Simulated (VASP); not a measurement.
# P in VASP: further runs, part 2 of 2

VASP 6.6.1. The steps go on from the part before.

## (3) Single point, PBE (strain +0.0300 x Voigt [1, -1, 0, 0, 0, 0])

INCAR reads:

```
PREC = Accurate
ENCUT = 520
EDIFF = 1E-6
ISMEAR = 0
SIGMA = 0.15
LREAL = False
LASPH = True
NELM = 100
ALGO = Normal
ISIF = 2
LWAVE = False
LCHARG = False
GGA = PE
NBANDS = 12
```

KPOINTS reads:

```
Automatic mesh
0
Gamma
  24 24 12
```

POSCAR reads:

```
P
1.0
    2.5323653337      0.0000000000      0.0051694020
    0.0000000000      2.3848871039      0.0000000000
   -0.0105608953      0.0000000000      4.8446881202
P
2
Direct
    0.9999995512      0.0000000000      0.2500188639
    0.0000004488      0.0000000000      0.7499811361
```

Potentials or basis: VASP PAW PBE potentials, release 64 (P).

On the command line:

```
> cat potpaw_PBE.64/P/POTCAR > POTCAR
> mpirun -np 1 vasp_std > vasp.out
```

OUTCAR:

```text
PREC = Accurate
   ENCUT = 520
   EDIFF = 1E-6
   ISMEAR = 0
   LREAL = False
   LASPH = True
   NELM = 100
   ISIF = 2
   GGA = PE

 ion  position               nearest neighbor table
   1  1.000  0.000  0.250-   2 2.42   2 2.42
   2  0.000  0.000  0.750-   1 2.42   1 2.42

  LATTYP: Found a simple monoclinic cell.
 ALAT       =     2.5323706099
 B/A-ratio  =     0.9417606943
 C/A-ratio  =     1.9131084573
 COS(beta)  =    -0.0001385576

  Lattice vectors:

 A1 = (   2.5323653337,   0.0000000000,   0.0051694020)
 A2 = (   0.0000000000,   2.3848871039,   0.0000000000)
 A3 = (  -0.0105608953,   0.0000000000,   4.8446881202)

Analysis of symmetry for initial positions (statically):
=====================================================================
 Subroutine PRICEL returns:
 Original cell was already a primitive cell.

 Routine SETGRP: Setting up the symmetry group for a
 simple monoclinic supercell.

 Subroutine GETGRP returns: Found  4 space group operations
 (whereof  4 operations were pure point group operations)
 out of a pool of  4 trial point group operations.

The static configuration has the point symmetry C_2h.

Analysis of symmetry for dynamics (positions and initial velocities):
=====================================================================
 Subroutine PRICEL returns:
 Original cell was already a primitive cell.

 Routine SETGRP: Setting up the symmetry group for a
 simple monoclinic supercell.

 Subroutine GETGRP returns: Found  4 space group operations
 (whereof  4 operations were pure point group operations)
 out of a pool of  4 trial point group operations.

The dynamic configuration has the point symmetry C_2h.

 Subroutine INISYM returns: Found  4 space group operations
 (whereof  4 operations are pure point group operations),
 and found     1 'primitive' translations

----------------------------------------------------------------------------------------

                                     Primitive cell

  volume of cell :      29.2592

  direct lattice vectors                    reciprocal lattice vectors
     2.532365334  0.000000000  0.005169402     0.394885974  0.000000000  0.000860809
     0.000000000  2.384887104  0.000000000     0.000000000  0.419307060  0.000000000
    -0.010560895  0.000000000  4.844688120    -0.000421353  0.000000000  0.206410717

  length of vectors
     2.532370610  2.384887104  4.844699631     0.394886912  0.419307060  0.206411147

  position of ions in fractional coordinates (direct lattice)
     0.999999551  0.000000000  0.250018864
     0.000000449  0.000000000  0.749981136

  ion indices of the primitive-cell ions
   primitive index   ion index
                 1           1
                 2           2

----------------------------------------------------------------------------------------

 KPOINTS: Automatic mesh

Automatic generation of k-mesh.
 Grid dimensions read from file:
 generate k-points for:   24   24   12

 Generating k-lattice:

  Cartesian coordinates                     Fractional coordinates (reciprocal lattice)
     0.016453582  0.000000000  0.000035867     0.041666667  0.000000000  0.000000000
     0.000000000  0.017471128  0.000000000     0.000000000  0.041666667  0.000000000
    -0.000035113  0.000000000  0.017200893    -0.000000000  0.000000000  0.083333333

  Length of vectors
[... 38 lines left out ...]
   number of dos      NEDOS =    301   number of ions     NIONS =      2
   total plane-waves  NPLWV =  12960
   dimension x,y,z NGX =    20 NGY =   18 NGZ =   36
   dimension x,y,z NGXF=    40 NGYF=   36 NGZF=   72
   ions per type =               2
   NGX,Y,Z   is equivalent  to a cutoff of  13.13, 12.55, 12.35 a.u.
   NGXF,Y,Z  is equivalent  to a cutoff of  26.26, 25.09, 24.71 a.u.
 SYSTEM =  unknown system
   PREC   = accura    normal or accurate (medium, high low for compatibility)
   ISTART =      0    job   : 0-new  1-cont  2-samecut
   ICHARG =      2    charge: 1-file 2-atom 10-const
   ISPIN  =      1    spin polarized calculation?
   LNONCOLLINEAR =      F non collinear calculations
   LSORBIT =      F    spin-orbit coupling
   LASPH  =      T    aspherical Exc in radial PAW
   ENCUT  =  520.0 eV  38.22 Ry    6.18 a.u.   4.71  4.43  9.01*2*pi/ulx,y,z
   NELM   =    100;   NELMIN=  2; NELMDL= -5     # of ELM steps
   EDIFF  = 0.1E-05   stopping-criterion for ELM
   LREAL  =      F    real-space projection
   EDIFFG = 0.1E-04   stopping-criterion for IOM
   NSW    =      0    number of steps for IOM
   IBRION =     -1    ionic relax: 0-MD 1-quasi-New 2-CG
   NFREE  =      0    steps in history (QN), initial steepest desc. (CG)
   ISIF   =      2    stress and relaxation
   ISYM   =      2    0-nonsym 1-usesym 2-fastsym
   POTIM  = 0.5000    time-step for ionic-motion
   TEBEG  =    0.0;   TEEND  =   0.0 temperature during run
   PSTRESS=    0.0 pullay stress
   NELECT =      10.0000    total number of electrons
   NUPDOWN=      -1.0000    fix difference up-down
   EMIN   =  10.00;   EMAX   =-10.00  energy-range for DOS
   EFERMI =   0.00;   METHOD = LEGACY
   ISMEAR =     0;   SIGMA  =   0.15  broadening in eV -4-tet -1-fermi 0-gaus
   EFERMI_NEDOS =   21; number of points for ismear=-14 and -15
   IALGO  =     38    algorithm
   IMIX   =      4    mixing-type and parameters
     AMIX     =   0.40;   BMIX     =  1.00
     AMIX_MAG =   1.60;   BMIX_MAG =  1.00
  volume/ion in A,a.u.               =      14.63        98.73
  Fermi-wavevector in a.u.,A,eV,Ry     =   1.144601  2.162983 17.825154  1.310112
  Thomas-Fermi vector in A             =   2.281293
   LORBIT       =      0    0 simple, 1 ext, 2 COOP (PROOUT), +10 PAW based schemes
   GGA     = PE    functional components
   LHFCALC =     F    Hartree Fock is set to
   AEXX    =    0.0000 exact exchange contribution
   IVDW    =     0    specifies the selected vdW correction
   LEPSILON=     F    determine dielectric tensor
   LRPA    =     F    only Hartree local field effects (RPA)
 non-spin polarized calculation
 Gauss-broadening in eV      SIGMA  =   0.15
  energy-cutoff  :      520.00
  volume of cell :       29.26
 maximum number of plane-waves:       816
   NGX =  9   NGY =  9   NGZ = 19

 number of electron      10.0000000 magnetization

 number of electron       9.9999997 magnetization

 Free energy of the ion-electron system (eV)
  ---------------------------------------------------
  ext. energy  EPLUGINS =         0.00000000
  ---------------------------------------------------
  free energy    TOTEN  =       -10.50956515 eV

  energy without entropy =      -10.50204736  energy(sigma->0) =      -10.50580626

 E-fermi :   9.6146     XC(G=0): -11.2542

 val. band max:        9.6056600833   @ k =   0.0000   0.0833   0.3333
 cond. band min:       9.6197605138   @ k =  -0.3750   0.2500   0.3333
 fundamental gap:      0.0141004305
 Fermi energy:         9.6146477771

 k-point     1 :       0.0000    0.0000    0.0000
  band No.  band energies     occupation
      1      -6.9013      2.00000
      2      -2.4214      2.00000
      3       0.9156      2.00000
      4      13.1678      0.00000
      5      14.9473      0.00000
      6      15.6337      0.00000
      7      15.9460      0.00000
      8      16.1363      0.00000
      9      16.6732      0.00000
     10      18.5439      0.00000
     11      18.8973      0.00000
     12      22.6092      0.00000
[... 331 lines left out ...]
 k-point    24 :       0.4167    0.0417    0.0000
  band No.  band energies     occupation
      1      -3.7265      2.00000
      2       0.9138      2.00000
      3       1.8527      2.00000
      4       3.5059      2.00000
      5       5.5481      2.00000
      6      11.2311      0.00000
      7      16.7018      0.00000
      8      17.0689      0.00000
      9      19.4360      0.00000
     10      20.0276      0.00000
     11      24.5078      0.00000
     12      24.9576      0.00000

 [... further k-points ...]

------------------------ aborting loop because EDIFF is reached ----------------------------------------

  FORCE on cell =-STRESS in cart. coord.  units (eV):
  Direction    XX          YY          ZZ          XY          YZ          ZX
  --------------------------------------------------------------------------------------
  -------------------------------------------------------------------------------------
  Total       -1.2858816      1.0309067      0.5396498      0.0000000      0.0000000     -0.0021471
  in kB      -70.4124788     56.4505247     29.5502156      0.0000000      0.0000000     -0.1175713
  external PRESSURE =       5.1960871 kB  Pullay stress =       0.0000000 kB

 VOLUME and BASIS-vectors are now :
 -----------------------------------------------------------------------------
  energy-cutoff  :      520.00
  volume of cell :       29.26
      direct lattice vectors                 reciprocal lattice vectors
     2.532365334  0.000000000  0.005169402     0.394885974  0.000000000  0.000860809
     0.000000000  2.384887104  0.000000000     0.000000000  0.419307060  0.000000000
    -0.010560895  0.000000000  4.844688120    -0.000421353  0.000000000  0.206410717

 POSITION                                       TOTAL-FORCE (eV/Angst)
 -----------------------------------------------------------------------------------
      2.52972      0.00000      1.21643         0.000004      0.000000     -0.000408
     -0.00792      0.00000      3.63342        -0.000004      0.000000      0.000408
 -----------------------------------------------------------------------------------
    total drift:                                0.000000      0.000000     -0.000000

  FREE ENERGIE OF THE ION-ELECTRON SYSTEM (eV)
  ---------------------------------------------------
  free  energy   TOTEN  =       -10.5095651510 eV

  energy  without entropy=      -10.5020473624  energy(sigma->0) =      -10.50580626
```

It took 3.2 min on 1 thread of Intel Xeon Platinum 8488C (Sapphire Rapids), shared host; peak memory 0.56 GiB.

What came out:

* Free energy: -10.5096 eV
* Pressure: 0.5 GPa
* Band gap on the k mesh: zero (bands 5 and 6 overlap by 9.05 eV)

Caveat: the cell differs from its parent crystal (strain +0.0300 x Voigt [1, -1, 0, 0, 0, 0]); the stress differs along the axes, from -7 to 6 GPa.

## (4) Single point, PBE (strain -0.0150 x Voigt [1, -1, 0, 0, 0, 0])

INCAR reads:

```
PREC     = Accurate       # precision mode
ENCUT    = 520            # plane-wave cutoff, eV
EDIFF    = 1E-6           # SCF threshold, eV
ISMEAR   = 0              # smearing method
SIGMA    = 0.15           # smearing width, eV
LREAL    = False          # projectors in reciprocal space
LASPH    = True           # aspherical terms in the spheres
NELM     = 60             # most SCF steps
ALGO     = Normal         # electronic algorithm
ISIF     = 2              # what is computed and relaxed
LWAVE    = False          # write WAVECAR
LCHARG   = True           # write CHGCAR
GGA      = PE             # functional
LELF     = True           # ELF
LVHAR    = True         
NBANDS   = 12             # bands
```

KPOINTS is that of step 3.

POSCAR reads:

```
P
1.0
    2.4217280133      0.0000000000      0.0051694020
    0.0000000000      2.4955261964      0.0000000000
   -0.0100994970      0.0000000000      4.8446881202
P
2
Direct
    0.9999995512      0.0000000000      0.2500188639
    0.0000004488      0.0000000000      0.7499811361
```

On the command line:

```
> cat potpaw_PBE.64/P/POTCAR > POTCAR
> mpirun -np 1 vasp_std > vasp.out
```

It took 3.5 min on 1 thread of Intel Xeon Platinum 8488C (Sapphire Rapids), shared host; peak memory 0.56 GiB.

The run converged. Its results:

| Item | Value |
| --- | --- |
| Free energy | -10.5336 eV |
| Pressure | -0.1 GPa |
| Band gap on the k mesh | zero (bands 5 and 6 overlap by 9.35 eV) |

Stress tensor (GPa, compression positive):
```
 1.74  0.00  0.00
 0.00 -3.62  0.00
 0.00  0.00  1.72
```

Levels at points of the mesh, in eV from the Fermi level:
```
           k point  band 1  band 2  band 3  band 4  band 5  band 6  band 7  band 8  band 9  band 10
(0.00, 0.00, 0.00)  -16.48  -12.00   -8.67    4.15    5.37    5.38    6.56    6.95    7.10     8.30
(0.50, 0.00, 0.00)  -11.99   -8.67   -7.08   -5.18   -5.18    1.03    7.10    8.30    9.37     9.84
(0.00, 0.50, 0.00)  -12.57   -8.61   -7.75   -5.60   -5.05    0.99    7.88    7.90    9.22    10.62
(0.50, 0.50, 0.00)   -7.75   -5.60   -5.05   -2.41   -2.41   -1.80   -1.74    0.99    4.39     4.82
(0.00, 0.00, 0.50)  -15.05  -15.05   -2.92   -2.92    5.26    5.26    6.48    6.48    7.75     7.75
(0.50, 0.00, 0.50)  -10.54  -10.54   -7.40   -7.40    0.76    0.76    6.18    6.18    8.15     8.15
(0.00, 0.50, 0.50)  -11.12  -11.12   -7.32   -7.32    0.27    0.28    6.21    6.21    8.93     8.93
(0.50, 0.50, 0.50)   -6.30   -6.30   -4.40   -4.40   -3.84   -3.83    2.36    2.36    4.47     4.47
```

Caveat: the cell differs from its parent crystal (strain -0.0150 x Voigt [1, -1, 0, 0, 0, 0]); the stress differs along the axes, from -4 to 2 GPa.

## (5) The runs side by side

| cell | gap on the mesh (eV) | pressure (GPa) |
| --- | --- | --- |
| a = 2.495, b = 2.422, c = 4.845 Å, 2 atoms | none | -0.1 |
| a = 2.532, b = 2.385, c = 4.845 Å, 2 atoms | none | 0.5 |
| a = 2.422, b = 2.496, c = 4.845 Å, 2 atoms | none | -0.1 |

Alike in all rows: task single point; level PBE; potentials or basis VASP PAW PBE potentials, release 64 (P); no spin polarisation; k mesh 24 × 24 × 12; cutoff (eV) 520; smearing gaussian 0.15 eV.

Caveats: the stress differs along the axes, from -4 to 2 GPa (at least some runs); the stress differs along the axes, from -7 to 6 GPa (at least some runs).

Absolute energies hang on the potentials; compare differences alone.
